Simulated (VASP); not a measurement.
Input of a VASP 6.6.1 run:

The input INCAR:

```
SYSTEM = PdPtSe2
PREC = Accurate ; ENCUT = 500
EDIFF = 1E-6 ; ISMEAR = 0
SIGMA = 0.15 ; LREAL = .FALSE.
LASPH = .TRUE. ; NELM = 120
ALGO = Normal ; ISIF = 2
LWAVE = .FALSE. ; LCHARG = .FALSE.
GGA = PE ; NBANDS = 24
GGA_COMPAT = .FALSE.
```

The input KPOINTS:

```
regular mesh
0
G
  4 4 3
  0 0 0
```

File POSCAR:

```
PdPtSe2
1.0
    3.9398654340      0.0000000027      0.0000000000
   -1.9699327193      3.4120235520      0.0000000000
    0.0000000000      0.0000000000      5.6986761003
Pd Pt Se
1 1 2
Direct
    0.6666666667      0.3333333333      0.9790821400
    0.6666666667      0.3333333333      0.4785632994
    0.3333333333      0.6666666667      0.2496949280
    0.0000000000      0.0000000000      0.7061838726
```

Potentials or basis: VASP PAW PBE potentials, release 64 (Pd, Pt, Se).

Launch:

```bash
$ cat potpaw_PBE.64/Pd/POTCAR potpaw_PBE.64/Pt/POTCAR potpaw_PBE.64/Se/POTCAR > POTCAR
$ mpirun -np 1 vasp_std > vasp.out
```

(1) What does it give for the pressure?

(2) Estimate the largest force.

(3) Predict the band gap on the k mesh.

Results:

(1) -0.4 GPa.

(2) 0.074 eV/Å.

(3) zero (bands 16 and 17 overlap by 0.14 eV).

Caveat: the k points lie up to 0.46 Å⁻¹ apart; spin-orbit coupling is left out, which moves the levels of the heavy elements.

Time and hardware: the PBE single point behind this (4 atoms in its input) took 38 s on one MPI rank of Intel Xeon 8259CL. The host was shared with other jobs.
